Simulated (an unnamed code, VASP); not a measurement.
W: VASP beside the unnamed code

```xyz
1
Lattice="-1.5919 1.5919 1.5919 1.5919 -1.5919 1.5919 1.5919 1.5919 -1.5919" Properties=species:S:1:pos:R:3 pbc="T T T"
W     0.0000    0.0000    0.0000
```

Alike in both runs: functional PBE; k mesh 48 × 48 × 48; occupations gaussian, width 0.1 eV; no spin polarisation.

The unnamed code relaxed the structure, and its values are those at the end. VASP's run is a single point on that final structure, the one shown.

|  | VASP | unnamed code |
| --- | --- | --- |
| version | VASP 6.6.1 | unnamed code |
| potentials or method | VASP PAW PBE potentials, release 64 (W_sv) | scalar-relativistic, plane waves, PAW |
| plane-wave cutoff (eV) | 520 | 420 |
| valence electrons in the cell | 14 | 14 |

|  | VASP | unnamed code | unnamed code less VASP |
| --- | --- | --- | --- |
| gap on the k mesh at the Fermi level (eV) | none | none | - |
| pressure (GPa) | 0.5 | 0.0 | -0.51 |

A gap of «none» marks a metal or a gap that the smearing closes.

Spin-orbit coupling is off throughout.

Cost of the runs:

- unnamed code: 108 s of wall time on 2 threads of an Arm Neoverse N1, started by `dft run input.yaml --threads 2 --pin off --max-ram 10240MiB --backend cpu --events-out ev --progress --plain --runs-dir out`.

Each time is that of a single run on a host shared with other jobs, which can slow it. The unnamed code's time covers its whole relaxation, of 4 steps. The unnamed code was a development build. These times show the scale of the cost.
